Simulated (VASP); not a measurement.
# GaN (zincblende type) (F-43m) in VASP: notebook

Runs on GaN (zincblende type). Level: LDA. Tasks: single point.

All numbers are computed with VASP 6.6.1; they aren't measurements. Logs are shortened: lines on timing, memory, paths and dates and some standing lists are left out, and cuts for length are marked.

**1. The cell of the first run**

Symmetry: F-43m, No. 216, cubic system. Conventional cell: a = 3.839 Å, b = 3.839 Å, c = 3.839 Å, α = 90.00°, β = 90.00°, γ = 90.00°. Within 2.2 Å of Ga (site symmetry -43m) lie 4 N at 1.66 Å. N (site symmetry -43m) has 4 Ga at 1.66 Å within 2.2 Å.

**2. Single point, LDA (7.07 Å³/atom)**

Input file INCAR:

```
SYSTEM = GaN
PREC = Accurate
ENCUT = 600
EDIFF = 1E-6
ISMEAR = -1
SIGMA = 0.05
LREAL = .FALSE.
LASPH = .TRUE.
NELM = 120
ALGO = Normal
ISIF = 2
LWAVE = .FALSE.
LCHARG = .FALSE.
GGA = CA
NBANDS = 16
GGA_COMPAT = .FALSE.
```

Input file KPOINTS:

```
Automatic mesh
0
G
  17 17 17
  0 0 0
```

Input file POSCAR:

```
GaN
1.0
    0.0000000000      1.9196650653      1.9196650653
    1.9196650653      0.0000000000      1.9196650653
    1.9196650653      1.9196650653      0.0000000000
Ga N
1 1
Direct
    0.0000000000      0.0000000000      0.0000000000
    0.2500000000      0.2500000000      0.2500000000
```

Potentials or basis: VASP PAW LDA potentials, release 64 (Ga_d, N).

Launch:

```bash
cat potpaw_LDA.64/Ga_d/POTCAR potpaw_LDA.64/N/POTCAR > POTCAR
mpirun -np 1 vasp_std > vasp.out
```

OUTCAR:

```text
SYSTEM = GaN
   PREC = Accurate
   ENCUT = 600
   EDIFF = 1E-6
   ISMEAR = -1
   LREAL = .FALSE.
   LASPH = .TRUE.
   NELM = 120
   ISIF = 2
   GGA = CA

 ion  position               nearest neighbor table
   1  0.000  0.000  0.000-   2 1.66   2 1.66   2 1.66   2 1.66
   2  0.250  0.250  0.250-   1 1.66   1 1.66   1 1.66   1 1.66

  LATTYP: Found a face centered cubic cell.
 ALAT       =     3.8393301306

  Lattice vectors:

 A1 = (   0.0000000000,   1.9196650653,   1.9196650653)
 A2 = (   1.9196650653,   0.0000000000,   1.9196650653)
 A3 = (   1.9196650653,   1.9196650653,   0.0000000000)

Analysis of symmetry for initial positions (statically):
=====================================================================
 Subroutine PRICEL returns:
 Original cell was already a primitive cell.

 Routine SETGRP: Setting up the symmetry group for a
 face centered cubic supercell.

 Subroutine GETGRP returns: Found 24 space group operations
 (whereof 24 operations were pure point group operations)
 out of a pool of 48 trial point group operations.

The static configuration has the point symmetry T_d .

Analysis of symmetry for dynamics (positions and initial velocities):
=====================================================================
 Subroutine PRICEL returns:
 Original cell was already a primitive cell.

 Routine SETGRP: Setting up the symmetry group for a
 face centered cubic supercell.

 Subroutine GETGRP returns: Found 24 space group operations
 (whereof 24 operations were pure point group operations)
 out of a pool of 48 trial point group operations.

The dynamic configuration has the point symmetry T_d .

 Subroutine INISYM returns: Found 24 space group operations
 (whereof 24 operations are pure point group operations),
 and found     1 'primitive' translations

----------------------------------------------------------------------------------------

                                     Primitive cell

  volume of cell :      14.1484

  direct lattice vectors                    reciprocal lattice vectors
     0.000000000  1.919665065  1.919665065    -0.260462103  0.260462103  0.260462103
     1.919665065  0.000000000  1.919665065     0.260462103 -0.260462103  0.260462103
     1.919665065  1.919665065  0.000000000     0.260462103  0.260462103 -0.260462103

  length of vectors
     2.714816371  2.714816371  2.714816371     0.451133596  0.451133596  0.451133596

  position of ions in fractional coordinates (direct lattice)
     0.000000000  0.000000000  0.000000000
     0.250000000  0.250000000  0.250000000

  ion indices of the primitive-cell ions
   primitive index   ion index
                 1           1
                 2           2

----------------------------------------------------------------------------------------

 KPOINTS: Automatic mesh

Automatic generation of k-mesh.
 Grid dimensions read from file:
 generate k-points for:   17   17   17

 Generating k-lattice:

  Cartesian coordinates                     Fractional coordinates (reciprocal lattice)
    -0.015321300  0.015321300  0.015321300     0.058823529  0.000000000  0.000000000
     0.015321300 -0.015321300  0.015321300     0.000000000  0.058823529  0.000000000
     0.015321300  0.015321300 -0.015321300     0.000000000  0.000000000  0.058823529

  Length of vectors
     0.026537270  0.026537270  0.026537270

  Shift w.r.t. Gamma in fractional coordinates (k-lattice)
     0.000000000  0.000000000  0.000000000

 Subroutine IBZKPT returns following result:
 ===========================================

 Found    165 irreducible k-points:

 Following reciprocal coordinates:
            Coordinates               Weight
  0.000000  0.000000  0.000000      1.000000
  0.058824  0.000000  0.000000      8.000000
  0.117647  0.000000  0.000000      8.000000
  0.176471  0.000000  0.000000      8.000000
  0.235294  0.000000  0.000000      8.000000
  0.294118  0.000000  0.000000      8.000000
[... 16 lines left out ...]
 -0.176471  0.058824  0.000000     24.000000
 -0.117647  0.058824  0.000000     24.000000
 [... further k-points ...]
   k-points           NKPTS =    165   k-points in BZ     NKDIM =    165   number of bands    NBANDS=     16
   number of dos      NEDOS =    301   number of ions     NIONS =      2
   total plane-waves  NPLWV =  13824
   dimension x,y,z NGX =    24 NGY =   24 NGZ =   24
   dimension x,y,z NGXF=    48 NGYF=   48 NGZF=   48
   ions per type =               1   1
   NGX,Y,Z   is equivalent  to a cutoff of  14.70, 14.70, 14.70 a.u.
   NGXF,Y,Z  is equivalent  to a cutoff of  29.39, 29.39, 29.39 a.u.
 SYSTEM =  GaN
   PREC   = accura    normal or accurate (medium, high low for compatibility)
   ISTART =      0    job   : 0-new  1-cont  2-samecut
   ICHARG =      2    charge: 1-file 2-atom 10-const
   ISPIN  =      1    spin polarized calculation?
   LNONCOLLINEAR =      F non collinear calculations
   LSORBIT =      F    spin-orbit coupling
   LASPH  =      T    aspherical Exc in radial PAW
   ENCUT  =  600.0 eV  44.10 Ry    6.64 a.u.   5.42  5.42  5.42*2*pi/ulx,y,z
   NELM   =    120;   NELMIN=  2; NELMDL= -5     # of ELM steps
   EDIFF  = 0.1E-05   stopping-criterion for ELM
   LREAL  =      F    real-space projection
   EDIFFG = 0.1E-04   stopping-criterion for IOM
   NSW    =      0    number of steps for IOM
   IBRION =     -1    ionic relax: 0-MD 1-quasi-New 2-CG
   NFREE  =      0    steps in history (QN), initial steepest desc. (CG)
   ISIF   =      2    stress and relaxation
   ISYM   =      2    0-nonsym 1-usesym 2-fastsym
   POTIM  = 0.5000    time-step for ionic-motion
   TEBEG  =    0.0;   TEEND  =   0.0 temperature during run
   PSTRESS=    0.0 pullay stress
   NELECT =      18.0000    total number of electrons
   NUPDOWN=      -1.0000    fix difference up-down
   EMIN   =  10.00;   EMAX   =-10.00  energy-range for DOS
   EFERMI =   0.00;   METHOD = LEGACY
   ISMEAR =    -1;   SIGMA  =   0.05  broadening in eV -4-tet -1-fermi 0-gaus
   EFERMI_NEDOS =   21; number of points for ismear=-14 and -15
   IALGO  =     38    algorithm
   IMIX   =      4    mixing-type and parameters
     AMIX     =   0.40;   BMIX     =  1.00
     AMIX_MAG =   1.60;   BMIX_MAG =  1.00
  volume/ion in A,a.u.               =       7.07        47.74
  Fermi-wavevector in a.u.,A,eV,Ry     =   1.773904  3.352193 42.813953  3.146737
  Thomas-Fermi vector in A             =   2.840004
   LORBIT       =      0    0 simple, 1 ext, 2 COOP (PROOUT), +10 PAW based schemes
   GGA     = CA    functional components
   LHFCALC =     F    Hartree Fock is set to
   AEXX    =    0.0000 exact exchange contribution
   IVDW    =     0    specifies the selected vdW correction
   LEPSILON=     F    determine dielectric tensor
   LRPA    =     F    only Hartree local field effects (RPA)
 non-spin polarized calculation
  energy-cutoff  :      600.00
  volume of cell :       14.15
 maximum number of plane-waves:       495
 NGX is ok and might be reduce to    24

 number of electron      18.0000003 magnetization

 Free energy of the ion-electron system (eV)
  ---------------------------------------------------
  ext. energy  EPLUGINS =         0.00000000
  ---------------------------------------------------
  free energy    TOTEN  =        -9.88655901 eV

  energy without entropy =       -9.88655901  energy(sigma->0) =       -9.88655901

 E-fermi :  13.1547     XC(G=0): -14.9317

 val. band max:       12.0864265475   @ k =   0.0000   0.0000   0.0000
 cond. band min:      15.4298698968   @ k =   0.4706   0.4706   0.0000
 fundamental gap:      3.3434433493
 Fermi energy:        13.1546961788

 k-point     1 :       0.0000    0.0000    0.0000
  band No.  band energies     occupation
      1      -9.2982      2.00000
      2      -3.3244      2.00000
      3      -3.3244      2.00000
      4      -3.3244      2.00000
      5      -2.1096      2.00000
      6      -2.1096      2.00000
[... 8 lines left out ...]
     15      34.5352      0.00000
     16      34.5352      0.00000

 k-point     2 :       0.0588    0.0000    0.0000
  band No.  band energies     occupation
      1      -9.2206      2.00000
      2      -3.3260      2.00000
      3      -3.3080      2.00000
      4      -3.3080      2.00000
      5      -2.1129      2.00000
      6      -2.1129      2.00000
[... 8 lines left out ...]
     15      33.7394      0.00000
     16      33.7394      0.00000

 k-point     3 :       0.1176    0.0000    0.0000
  band No.  band energies     occupation
      1      -8.9933      2.00000
      2      -3.3225      2.00000
      3      -3.2623      2.00000
      4      -3.2623      2.00000
      5      -2.1198      2.00000
      6      -2.1198      2.00000
[... 8 lines left out ...]
     15      32.6796      0.00000
     16      32.9307      0.00000

 k-point     4 :       0.1765    0.0000    0.0000
  band No.  band energies     occupation
      1      -8.6357      2.00000
      2      -3.2891      2.00000
      3      -3.1982      2.00000
      4      -3.1982      2.00000
      5      -2.1228      2.00000
      6      -2.1228      2.00000
[... 8 lines left out ...]
     15      32.1042      0.00000
     16      32.4550      0.00000
[... 324 lines left out ...]
 k-point    22 :      -0.2353    0.0588    0.0000
  band No.  band energies     occupation
      1      -7.9698      2.00000
      2      -3.1588      2.00000
      3      -3.1033      2.00000
      4      -3.0546      2.00000
      5      -2.1511      2.00000
      6      -2.0482      2.00000
[... 8 lines left out ...]
     15      32.5290      0.00000
     16      34.1759      0.00000

 k-point    23 :      -0.1765    0.0588    0.0000
  band No.  band energies     occupation
      1      -8.4325      2.00000
      2      -3.2790      2.00000
      3      -3.1700      2.00000
      4      -3.1369      2.00000
      5      -2.1607      2.00000
      6      -2.0808      2.00000
[... 8 lines left out ...]
     15      32.2223      0.00000
     16      34.1933      0.00000

 k-point    24 :      -0.1176    0.0588    0.0000
  band No.  band energies     occupation
      1      -8.8220      2.00000
      2      -3.3268      2.00000
      3      -3.2369      2.00000
      4      -3.2081      2.00000
      5      -2.1502      2.00000
      6      -2.0960      2.00000
[... 8 lines left out ...]
     15      32.1380      0.00000
     16      34.7347      0.00000

 [... further k-points ...]

------------------------ aborting loop because EDIFF is reached ----------------------------------------

  FORCE on cell =-STRESS in cart. coord.  units (eV):
  Direction    XX          YY          ZZ          XY          YZ          ZX
  --------------------------------------------------------------------------------------
  -------------------------------------------------------------------------------------
  Total       20.9998944     20.9998944     20.9998944      0.0000000      0.0000000     -0.0000000
  in kB     2378.0518116   2378.0518116   2378.0518116      0.0000000      0.0000000     -0.0000000
  external PRESSURE =    2378.0518116 kB  Pullay stress =       0.0000000 kB

 VOLUME and BASIS-vectors are now :
 -----------------------------------------------------------------------------
  energy-cutoff  :      600.00
  volume of cell :       14.15
      direct lattice vectors                 reciprocal lattice vectors
     0.000000000  1.919665065  1.919665065    -0.260462103  0.260462103  0.260462103
     1.919665065  0.000000000  1.919665065     0.260462103 -0.260462103  0.260462103
     1.919665065  1.919665065  0.000000000     0.260462103  0.260462103 -0.260462103

 POSITION                                       TOTAL-FORCE (eV/Angst)
 -----------------------------------------------------------------------------------
      0.00000      0.00000      0.00000         0.000000     -0.000000      0.000000
      0.95983      0.95983      0.95983        -0.000000      0.000000     -0.000000
 -----------------------------------------------------------------------------------
    total drift:                               -0.000002     -0.000002     -0.000001

  FREE ENERGIE OF THE ION-ELECTRON SYSTEM (eV)
  ---------------------------------------------------
  free  energy   TOTEN  =        -9.8865590098 eV

  energy  without entropy=       -9.8865590097  energy(sigma->0) =       -9.88655901
```

Wall time 28 s (1 thread of Intel Xeon 8481C, shared host); peak memory 0.17 GiB.

Results:

```yaml
Free_energy: -9.8866 eV
Pressure: 237.8 GPa
Band_gap_on_the_k_mesh: 3.34 eV (least direct gap 4.67 eV)
```

Levels at points of the mesh, in eV from the valence-band top:
```csv
k point,band 5,band 6,band 7,band 8,band 9,band 10,band 11,band 12,band 13,band 14
"(0.00, 0.00, 0.00)",-14.20,-14.20,0.00,0.00,0.00,4.67,13.14,13.14,13.14,22.45
```

Caveat: the cell stands under pressure; an odd mesh through Γ misses points on the zone boundary, where band edges can lie.

**3. Single point, LDA (10.39 Å³/atom)**

This run uses another cell than the first one, of 10.39 Å³/atom.

Input file INCAR:

```
SYSTEM = GaN
  PREC = Accurate
  ENCUT = 600
  EDIFF = 1E-6
  ISMEAR = -1
  SIGMA = 0.05
  LREAL = .FALSE.
  LASPH = .TRUE.
  NELM = 120
  ALGO = Normal
  ISIF = 2
  LWAVE = .FALSE.
  LCHARG = .FALSE.
  NBANDS = 16
  GGA_COMPAT = .FALSE.
```

Input file KPOINTS:

```
regular mesh
0
G
  17 17 17
  0 0 0
```

Input file POSCAR:

```
GaN
1.0
    0.0000000000      2.1821005298      2.1821005298
    2.1821005298      0.0000000000      2.1821005298
    2.1821005298      2.1821005298      0.0000000000
Ga N
1 1
Direct
    0.0000000000      0.0000000000      0.0000000000
    0.2500000000      0.2500000000      0.2500000000
```

Potentials or basis: VASP PAW LDA potentials, release 64 (Ga_d, N).

Launch:

```bash
cat potpaw_LDA.64/Ga_d/POTCAR potpaw_LDA.64/N/POTCAR > POTCAR
mpirun -np 1 vasp_std > vasp.out
```

Wall time 44 s (1 thread of Intel Xeon 8481C, shared host); peak memory 0.19 GiB.

The run converged. Its results:

| Property | Result |
| --- | --- |
| Free energy | -13.8767 eV |
| Pressure | 15.6 GPa |
| Band gap on the k mesh | 2.37 eV |

Levels at points of the mesh, in eV from the valence-band top:
```
           k point  band 6  band 7  band 8  band 9  band 10  band 11  band 12  band 13
(0.00, 0.00, 0.00)  -13.26    0.00    0.00    0.00     2.37    10.72    10.72    10.72
```

Caveat: the cell stands under pressure; an odd mesh through Γ misses points on the zone boundary, where band edges can lie.

**4. Single point, LDA (6.08 Å³/atom)**

This run uses another cell than the first one, of 6.08 Å³/atom.

Input file INCAR:

```
ALGO = Normal
EDIFF = 1E-6
ENCUT = 600
GGA = CA
GGA_COMPAT = F
ISIF = 2
ISMEAR = -1
LASPH = T
LCHARG = F
LREAL = F
LWAVE = F
NBANDS = 16
NELM = 120
PREC = Accurate
SIGMA = 0.05
```

Input file KPOINTS:

```
k-points
0
Gamma
  17 17 17
```

Input file POSCAR:

```
GaN
1.0
    0.0000000000      1.8250987460      1.8250987460
    1.8250987460      0.0000000000      1.8250987460
    1.8250987460      1.8250987460      0.0000000000
Ga N
1 1
Direct
    0.0000000000      0.0000000000      0.0000000000
    0.2500000000      0.2500000000      0.2500000000
```

Potentials or basis: VASP PAW LDA potentials, release 64 (Ga_d, N).

Launch:

```bash
cat potpaw_LDA.64/Ga_d/POTCAR potpaw_LDA.64/N/POTCAR > POTCAR
mpirun -np 1 vasp_std > vasp.out
```

OUTCAR:

```text
EDIFF = 1E-6
   ENCUT = 600
   GGA = CA
   ISIF = 2
   ISMEAR = -1
   LASPH = T
   LREAL = F
   NELM = 120
   PREC = Accurate

 ion  position               nearest neighbor table
   1  0.000  0.000  0.000-   2 1.58   2 1.58   2 1.58   2 1.58
   2  0.250  0.250  0.250-   1 1.58   1 1.58   1 1.58   1 1.58

  LATTYP: Found a face centered cubic cell.
 ALAT       =     3.6501974920

  Lattice vectors:

[... 639 lines left out ...]
     16      39.2584      0.00000

 [... further k-points ...]

------------------------ aborting loop because EDIFF is reached ----------------------------------------

  FORCE on cell =-STRESS in cart. coord.  units (eV):
  Direction    XX          YY          ZZ          XY          YZ          ZX
  --------------------------------------------------------------------------------------
  -------------------------------------------------------------------------------------
  Total       32.9695017     32.9695017     32.9695017      0.0000000      0.0000000      0.0000000
  in kB     4344.4406602   4344.4406602   4344.4406602      0.0000000      0.0000000      0.0000000
  external PRESSURE =    4344.4406602 kB  Pullay stress =       0.0000000 kB

 VOLUME and BASIS-vectors are now :
 -----------------------------------------------------------------------------
  energy-cutoff  :      600.00
  volume of cell :       12.16
      direct lattice vectors                 reciprocal lattice vectors
     0.000000000  1.825098746  1.825098746    -0.273957780  0.273957780  0.273957780
     1.825098746  0.000000000  1.825098746     0.273957780 -0.273957780  0.273957780
     1.825098746  1.825098746  0.000000000     0.273957780  0.273957780 -0.273957780

 POSITION                                       TOTAL-FORCE (eV/Angst)
 -----------------------------------------------------------------------------------
      0.00000      0.00000      0.00000        -0.000000     -0.000000     -0.000000
      0.91255      0.91255      0.91255         0.000000      0.000000      0.000000
 -----------------------------------------------------------------------------------
    total drift:                               -0.000001     -0.000001     -0.000001

  FREE ENERGIE OF THE ION-ELECTRON SYSTEM (eV)
  ---------------------------------------------------
  free  energy   TOTEN  =        -5.8313936205 eV

  energy  without entropy=       -5.8313936205  energy(sigma->0) =       -5.83139362
```

It took 31 s on 1 thread of Intel Xeon 8481C, shared host; peak memory 0.16 GiB.

What came out:

```yaml
Free_energy: -5.8314 eV
Pressure: 434.4 GPa
Band_gap_on_the_k_mesh: 3.37 eV (least direct gap 5.39 eV)
```

Caveat: the cell stands under pressure; an odd mesh through Γ misses points on the zone boundary, where band edges can lie.

**5. Summary**

```tsv
cell	gap on the mesh (eV)	pressure (GPa)
a = 2.715 Å, angles 60.0°, 2 atoms	3.34	237.8
a = 3.086 Å, angles 60.0°, 2 atoms	2.37	15.6
a = 2.581 Å, angles 60.0°, 2 atoms	3.37	434.4
```

Alike in all rows: task single point; level LDA; potentials or basis VASP PAW LDA potentials, release 64 (Ga_d, N); no spin polarisation; k mesh 17 × 17 × 17; cutoff (eV) 600; smearing fermi-dirac 0.05 eV.

Caveats: the cell stands under pressure; an odd mesh through Γ misses points on the zone boundary, where band edges can lie.

Total energies depend on the potentials used, so only differences within one code and one set of settings carry meaning.
